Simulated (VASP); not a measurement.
# Ni (Fm-3m) in VASP: a series of runs

Runs on Ni. Level: PBE. Tasks: single point.

Everything below comes from runs of VASP 6.6.1. Logs are shortened: lines on timing, memory, paths and dates and some standing lists are left out, and cuts for length are marked.

**1. The cell of the first run**

The structure is cubic, space group Fm-3m (No. 225). Conventional cell: a = 3.518 Å, b = 3.518 Å, c = 3.518 Å, α = 90.00°, β = 90.00°, γ = 90.00°. Ni (site symmetry m-3m) has 12 Ni at 2.49 Å within 3.3 Å.

**2. Single point, PBE**

Input file INCAR:

```
ALGO     = Normal         # electronic algorithm
EDIFF    = 1E-6           # SCF threshold, eV
ENCUT    = 520            # plane-wave cutoff, eV
GGA      = PE             # functional
ISIF     = 2              # what is computed and relaxed
ISMEAR   = 0              # smearing method
LASPH    = T              # aspherical terms in the spheres
LCHARG   = T              # write CHGCAR
LELF     = T              # ELF
LREAL    = F              # projectors in reciprocal space
LVHAR    = T            
LWAVE    = F              # write WAVECAR
NBANDS   = 11             # bands
NELM     = 100            # most SCF steps
PREC     = Accurate       # precision mode
SIGMA    = 0.05           # smearing width, eV
```

Input file KPOINTS:

```
k-points
0
Gamma
  20 20 20
```

Input file POSCAR:

```
Ni
1.0
    0.0000000000      1.7591346716      1.7591346716
    1.7591346716      0.0000000000      1.7591346716
    1.7591346716      1.7591346716      0.0000000000
Ni
1
Direct
    0.0000000000      0.0000000000      0.0000000000
```

Potentials or basis: VASP PAW PBE potentials, release 64 (Ni).

The run is started by

```bash
cat potpaw_PBE.64/Ni/POTCAR > POTCAR
mpirun -np 1 vasp_std > vasp.out
```

OUTCAR:

```text
EDIFF = 1E-6
   ENCUT = 520
   GGA = PE
   ISIF = 2
   ISMEAR = 0
   LASPH = T
   LREAL = F
   NELM = 100
   PREC = Accurate

 ion  position               nearest neighbor table
   1  0.000  0.000  0.000-

  LATTYP: Found a face centered cubic cell.
 ALAT       =     3.5182693432

  Lattice vectors:

 A1 = (   0.0000000000,   1.7591346716,   1.7591346716)
 A2 = (   1.7591346716,   0.0000000000,   1.7591346716)
 A3 = (   1.7591346716,   1.7591346716,   0.0000000000)

Analysis of symmetry for initial positions (statically):
=====================================================================
 Subroutine PRICEL returns:
 Original cell was already a primitive cell.

 Routine SETGRP: Setting up the symmetry group for a
 face centered cubic supercell.

 Subroutine GETGRP returns: Found 48 space group operations
 (whereof 48 operations were pure point group operations)
 out of a pool of 48 trial point group operations.

The static configuration has the point symmetry O_h .

Analysis of symmetry for dynamics (positions and initial velocities):
=====================================================================
 Subroutine PRICEL returns:
 Original cell was already a primitive cell.

 Routine SETGRP: Setting up the symmetry group for a
 face centered cubic supercell.

 Subroutine GETGRP returns: Found 48 space group operations
 (whereof 48 operations were pure point group operations)
 out of a pool of 48 trial point group operations.

The dynamic configuration has the point symmetry O_h .

 Subroutine INISYM returns: Found 48 space group operations
 (whereof 48 operations are pure point group operations),
 and found     1 'primitive' translations

----------------------------------------------------------------------------------------

                                     Primitive cell

  volume of cell :      10.8875

  direct lattice vectors                    reciprocal lattice vectors
     0.000000000  1.759134672  1.759134672    -0.284230655  0.284230655  0.284230655
     1.759134672  0.000000000  1.759134672     0.284230655 -0.284230655  0.284230655
     1.759134672  1.759134672  0.000000000     0.284230655  0.284230655 -0.284230655

  length of vectors
     2.487792111  2.487792111  2.487792111     0.492301936  0.492301936  0.492301936

  position of ions in fractional coordinates (direct lattice)
     0.000000000  0.000000000  0.000000000

  ion indices of the primitive-cell ions
   primitive index   ion index
                 1           1

----------------------------------------------------------------------------------------

 KPOINTS: k-points

Automatic generation of k-mesh.
 Grid dimensions read from file:
 generate k-points for:   20   20   20

 Generating k-lattice:

  Cartesian coordinates                     Fractional coordinates (reciprocal lattice)
    -0.014211533  0.014211533  0.014211533     0.050000000  0.000000000  0.000000000
     0.014211533 -0.014211533  0.014211533     0.000000000  0.050000000  0.000000000
     0.014211533  0.014211533 -0.014211533     0.000000000  0.000000000  0.050000000

  Length of vectors
     0.024615097  0.024615097  0.024615097

  Shift w.r.t. Gamma in fractional coordinates (k-lattice)
     0.000000000  0.000000000  0.000000000

 Subroutine IBZKPT returns following result:
 ===========================================

 Found    256 irreducible k-points:

 Following reciprocal coordinates:
            Coordinates               Weight
  0.000000  0.000000  0.000000      1.000000
  0.050000  0.000000  0.000000      8.000000
  0.100000  0.000000  0.000000      8.000000
  0.150000  0.000000  0.000000      8.000000
  0.200000  0.000000  0.000000      8.000000
  0.250000  0.000000  0.000000      8.000000
[... 16 lines left out ...]
 -0.400000  0.050000  0.000000     24.000000
 -0.350000  0.050000  0.000000     24.000000
 [... further k-points ...]
   k-points           NKPTS =    256   k-points in BZ     NKDIM =    256   number of bands    NBANDS=     11
   number of dos      NEDOS =    301   number of ions     NIONS =      1
   total plane-waves  NPLWV =   8000
   dimension x,y,z NGX =    20 NGY =   20 NGZ =   20
   dimension x,y,z NGXF=    40 NGYF=   40 NGZF=   40
   ions per type =               1
   NGX,Y,Z   is equivalent  to a cutoff of  13.36, 13.36, 13.36 a.u.
   NGXF,Y,Z  is equivalent  to a cutoff of  26.73, 26.73, 26.73 a.u.
 SYSTEM =  unknown system
   PREC   = accura    normal or accurate (medium, high low for compatibility)
   ISTART =      0    job   : 0-new  1-cont  2-samecut
   ICHARG =      2    charge: 1-file 2-atom 10-const
   ISPIN  =      1    spin polarized calculation?
   LNONCOLLINEAR =      F non collinear calculations
   LSORBIT =      F    spin-orbit coupling
   LASPH  =      T    aspherical Exc in radial PAW
   ENCUT  =  520.0 eV  38.22 Ry    6.18 a.u.   4.63  4.63  4.63*2*pi/ulx,y,z
   NELM   =    100;   NELMIN=  2; NELMDL= -5     # of ELM steps
   EDIFF  = 0.1E-05   stopping-criterion for ELM
   LREAL  =      F    real-space projection
   EDIFFG = 0.1E-04   stopping-criterion for IOM
   NSW    =      0    number of steps for IOM
   IBRION =     -1    ionic relax: 0-MD 1-quasi-New 2-CG
   NFREE  =      0    steps in history (QN), initial steepest desc. (CG)
   ISIF   =      2    stress and relaxation
   ISYM   =      2    0-nonsym 1-usesym 2-fastsym
   POTIM  = 0.5000    time-step for ionic-motion
   TEBEG  =    0.0;   TEEND  =   0.0 temperature during run
   PSTRESS=    0.0 pullay stress
   NELECT =      10.0000    total number of electrons
   NUPDOWN=      -1.0000    fix difference up-down
   EMIN   =  10.00;   EMAX   =-10.00  energy-range for DOS
   EFERMI =   0.00;   METHOD = LEGACY
   ISMEAR =     0;   SIGMA  =   0.05  broadening in eV -4-tet -1-fermi 0-gaus
   EFERMI_NEDOS =   21; number of points for ismear=-14 and -15
   IALGO  =     38    algorithm
   IMIX   =      4    mixing-type and parameters
     AMIX     =   0.40;   BMIX     =  1.00
     AMIX_MAG =   1.60;   BMIX_MAG =  1.00
  volume/ion in A,a.u.               =      10.89        73.47
  Fermi-wavevector in a.u.,A,eV,Ry     =   1.591350  3.007216 34.455329  2.532395
  Thomas-Fermi vector in A             =   2.689904
   LORBIT       =      0    0 simple, 1 ext, 2 COOP (PROOUT), +10 PAW based schemes
   GGA     = PE    functional components
   LHFCALC =     F    Hartree Fock is set to
   AEXX    =    0.0000 exact exchange contribution
   IVDW    =     0    specifies the selected vdW correction
   LEPSILON=     F    determine dielectric tensor
   LRPA    =     F    only Hartree local field effects (RPA)
 non-spin polarized calculation
 Gauss-broadening in eV      SIGMA  =   0.05
  energy-cutoff  :      520.00
  volume of cell :       10.89
 maximum number of plane-waves:       305
   NGX =  9   NGY =  9   NGZ =  9

 number of electron      10.0000009 magnetization

 Free energy of the ion-electron system (eV)
  ---------------------------------------------------
  ext. energy  EPLUGINS =         0.00000000
  ---------------------------------------------------
  free energy    TOTEN  =        -5.41578650 eV

  energy without entropy =       -5.41061684  energy(sigma->0) =       -5.41320167

 E-fermi :   9.1574     XC(G=0): -13.2498

 val. band max:        9.1556489126   @ k =  -0.4500   0.2500   0.0500
 cond. band min:       9.1596214986   @ k =   0.5000   0.0000   0.0000
 fundamental gap:      0.0039725860
 Fermi energy:         9.1574140046

 k-point     1 :       0.0000    0.0000    0.0000
  band No.  band energies     occupation
      1       0.3433      2.00000
      2       7.3277      2.00000
      3       7.3277      2.00000
      4       7.3277      2.00000
      5       8.4248      2.00000
      6       8.4248      2.00000
      7      33.0009      0.00000
      8      36.9309      0.00000
      9      36.9309      0.00000
     10      36.9309      0.00000
     11      39.9295      0.00000

 k-point     2 :       0.0500    0.0000    0.0000
  band No.  band energies     occupation
      1       0.4413      2.00000
      2       7.3007      2.00000
      3       7.3503      2.00000
      4       7.3503      2.00000
      5       8.4149      2.00000
      6       8.4149      2.00000
      7      32.7232      0.00000
      8      35.5705      0.00000
      9      36.6945      0.00000
     10      36.6945      0.00000
     11      40.2778      0.00000

 k-point     3 :       0.1000    0.0000    0.0000
  band No.  band energies     occupation
      1       0.7320      2.00000
      2       7.2254      2.00000
      3       7.4107      2.00000
      4       7.4107      2.00000
      5       8.3924      2.00000
      6       8.3924      2.00000
      7      31.3188      0.00000
      8      34.3095      0.00000
      9      36.1966      0.00000
     10      36.1966      0.00000
     11      41.0535      0.00000

 k-point     4 :       0.1500    0.0000    0.0000
  band No.  band energies     occupation
      1       1.2048      2.00000
      2       7.1197      2.00000
      3       7.4855      2.00000
      4       7.4855      2.00000
      5       8.3798      2.00000
      6       8.3798      2.00000
      7      28.9301      0.00000
      8      33.8769      0.00000
      9      35.6720      0.00000
     10      35.6720      0.00000
     11      40.9930      0.00000
[... 239 lines left out ...]
 k-point    22 :      -0.4500    0.0500    0.0000
  band No.  band energies     occupation
      1       4.8000      2.00000
      2       7.2473      2.00000
      3       7.3230      2.00000
      4       8.3888      2.00000
      5       9.1127      1.79418
      6       9.7350      0.00000
      7      15.5381      0.00000
      8      30.9474      0.00000
      9      33.1006      0.00000
     10      33.7713      0.00000
     11      37.4595      0.00000

 k-point    23 :      -0.4000    0.0500    0.0000
  band No.  band energies     occupation
      1       4.6583      2.00000
      2       7.2897      2.00000
      3       7.3546      2.00000
      4       7.9567      2.00000
      5       8.9940      2.00000
      6       9.4137      0.00000
      7      16.7974      0.00000
      8      30.9424      0.00000
      9      33.1346      0.00000
     10      34.4934      0.00000
     11      37.2437      0.00000

 k-point    24 :      -0.3500    0.0500    0.0000
  band No.  band energies     occupation
      1       4.3090      2.00000
      2       7.3532      2.00000
      3       7.3922      2.00000
      4       7.4127      2.00000
      5       8.8229      2.00000
      6       9.1517      1.12950
      7      18.6271      0.00000
      8      31.0281      0.00000
      9      33.4069      0.00000
     10      35.3233      0.00000
     11      37.2669      0.00000

 [... further k-points ...]

------------------------ aborting loop because EDIFF is reached ----------------------------------------

  FORCE on cell =-STRESS in cart. coord.  units (eV):
  Direction    XX          YY          ZZ          XY          YZ          ZX
  --------------------------------------------------------------------------------------
  -------------------------------------------------------------------------------------
  Total       -0.0874527     -0.0874527     -0.0874527      0.0000000      0.0000000     -0.0000000
  in kB      -12.8693541    -12.8693541    -12.8693541      0.0000000      0.0000000     -0.0000000
  external PRESSURE =     -12.8693541 kB  Pullay stress =       0.0000000 kB

 VOLUME and BASIS-vectors are now :
 -----------------------------------------------------------------------------
  energy-cutoff  :      520.00
  volume of cell :       10.89
      direct lattice vectors                 reciprocal lattice vectors
     0.000000000  1.759134672  1.759134672    -0.284230655  0.284230655  0.284230655
     1.759134672  0.000000000  1.759134672     0.284230655 -0.284230655  0.284230655
     1.759134672  1.759134672  0.000000000     0.284230655  0.284230655 -0.284230655

 POSITION                                       TOTAL-FORCE (eV/Angst)
 -----------------------------------------------------------------------------------
      0.00000      0.00000      0.00000        -0.000000     -0.000000     -0.000000
 -----------------------------------------------------------------------------------
    total drift:                                0.000000     -0.000000      0.000000

  FREE ENERGIE OF THE ION-ELECTRON SYSTEM (eV)
  ---------------------------------------------------
  free  energy   TOTEN  =        -5.4157865023 eV

  energy  without entropy=       -5.4106168429  energy(sigma->0) =       -5.41320167
```

Wall time 14 s (1 thread of Intel Xeon Platinum 8559C (Emerald Rapids), shared host); peak memory 0.15 GiB.

What came out:

```
Free energy            : -5.4158 eV
Pressure               : -1.3 GPa
Band gap on the k mesh : zero (band 5 reaches 9.34 eV, above the bottom of band 6 at 8.38 eV)
```

Caveat: the run has no spin polarisation. Spin polarisation is off, so any magnetic state and its effect on volume and gap are missing.

**3. Single point, PBE, collinear spin, ferromagnetic start**

Input file INCAR:

```
SYSTEM = Ni
PREC     = Accurate       ! precision mode
ENCUT    = 520            ! plane-wave cutoff, eV
EDIFF    = 1E-6           ! SCF threshold, eV
ISMEAR   = 0              ! smearing method
SIGMA    = 0.05           ! smearing width, eV
LREAL    = .False.        ! projectors in reciprocal space
LASPH    = .True.         ! aspherical terms in the spheres
NELM     = 150            ! most SCF steps
ALGO     = Fast           ! electronic algorithm
ISIF     = 2              ! what is computed and relaxed
LWAVE    = .False.        ! write WAVECAR
LCHARG   = .False.        ! write CHGCAR
ISPIN    = 2              ! spin polarisation
MAGMOM   = 0.8            ! initial moments
LORBIT   = 11             ! projections on sites
LMAXMIX  = 4              ! l up to which the mixer works
GGA      = PE             ! functional
NBANDS   = 15             ! bands
```

Input file KPOINTS:

```
Automatic mesh
0
Gamma
  20 20 20
  0 0 0
```

Input file POSCAR:

```
Ni
1.0
    0.0000000000      1.7600000000      1.7600000000
    1.7600000000      0.0000000000      1.7600000000
    1.7600000000      1.7600000000      0.0000000000
Ni
1
Direct
    0.0000000000      0.0000000000      0.0000000000
```

Potentials or basis: VASP PAW PBE potentials, release 64 (Ni).

The run is started by

```bash
cat potpaw_PBE.64/Ni/POTCAR > POTCAR
mpirun -np 1 vasp_std > vasp.out
```

It took 49 s on 1 thread of Intel Xeon Platinum 8559C (Emerald Rapids), shared host; peak memory 0.18 GiB.

The run converged. Its results:

```
Free energy                                           : -5.4718 eV
Pressure                                              : -0.5 GPa
Net moment                                            : 0.63 μB per cell
Site moments                                          : Ni +0.64 μB
Valence electrons inside the program's atomic spheres : Ni 9.31
```

Levels at points of the mesh, in eV from the Fermi level:
Spin up:
| k point | band 3 | band 4 | band 5 | band 6 | band 7 | band 8 |
| --- | --- | --- | --- | --- | --- | --- |
| (0.00, 0.00, 0.00) | -2.44 | -2.44 | -1.26 | -1.26 | 23.70 | 27.54 |
| (0.50, 0.00, 0.00) | -2.42 | -0.62 | -0.62 | -0.29 | 5.64 | 22.19 |
| (0.50, 0.50, 0.00) | -0.56 | -0.49 | -0.49 | 2.44 | 9.19 | 14.80 |
Spin down:
| k point | band 2 | band 3 | band 4 | band 5 | band 6 | band 7 | band 8 | band 9 |
| --- | --- | --- | --- | --- | --- | --- | --- | --- |
| (0.00, 0.00, 0.00) | -1.68 | -1.68 | -1.68 | -0.68 | -0.68 | 23.53 | 27.52 | 27.52 |
| (0.50, 0.00, 0.00) | -1.80 | -1.80 | -0.36 | 0.15 | 0.15 | 6.06 | 22.04 | 24.71 |
| (0.50, 0.50, 0.00) | -3.57 | 0.05 | 0.38 | 0.38 | 2.40 | 9.43 | 14.80 | 14.80 |

**4. Single point, PBE, collinear spin, ferromagnetic start**

This run uses another cell than the first one, of 10.86 Å³/atom, 0.997 times its volume.

Input file INCAR:

```
SYSTEM = Ni
PREC = Accurate
ENCUT = 520
EDIFF = 1E-6
ISMEAR = 0
SIGMA = 0.05
LREAL = .FALSE.
LASPH = .TRUE.
NELM = 150
ALGO = Normal
ISIF = 2
LWAVE = .FALSE.
LCHARG = .FALSE.
ISPIN = 2
MAGMOM = 0.75
LORBIT = 11
LMAXMIX = 4
GGA = PE
NBANDS = 15
```

Input file KPOINTS:

```
Automatic mesh
0
G
  20 20 20
  0 0 0
```

Input file POSCAR:

```
Ni
1.0
    0.0000000000      1.7576501975      1.7576501975
    1.7576501975      0.0000000000      1.7576501975
    1.7576501975      1.7576501975      0.0000000000
Ni
1
Direct
    0.0000000000      0.0000000000      0.0000000000
```

The run is started by

```bash
cat potpaw_PBE.64/Ni/POTCAR > POTCAR
mpirun -np 1 vasp_std > vasp.out
```

Run time: 38 s. Hardware: 1 thread of Intel Xeon Platinum 8559C (Emerald Rapids), shared host; peak memory 0.17 GiB.

Results (log left out):

```
Free energy                                           : -5.4718 eV
Pressure                                              : 0.4 GPa
Net moment                                            : 0.63 μB per cell
Site moments                                          : Ni +0.64 μB
Valence electrons inside the program's atomic spheres : Ni 9.31
```

Levels at points of the mesh, in eV from the Fermi level:
Spin up:
```csv
k point,band 3,band 4,band 5,band 6,band 7,band 8
"(0.00, 0.00, 0.00)",-2.45,-2.45,-1.27,-1.27,23.73,27.61
"(0.50, 0.00, 0.00)",-2.43,-0.62,-0.62,-0.30,5.66,22.22
"(0.50, 0.50, 0.00)",-0.56,-0.49,-0.49,2.44,9.23,14.84
```
Spin down:
```
           k point  band 1  band 2  band 3  band 4  band 5  band 6  band 7  band 8  band 9  band 10
(0.00, 0.00, 0.00)   -9.07   -1.69   -1.69   -1.69   -0.68   -0.68   23.57   27.59   27.59    27.59
(0.50, 0.00, 0.00)   -4.42   -1.81   -1.81   -0.36    0.15    0.15    6.09   22.08   24.78    24.78
(0.50, 0.50, 0.00)   -4.32   -3.60    0.05    0.38    0.38    2.40    9.47   14.84   14.84    19.91
```

[end of part 1 of 2]
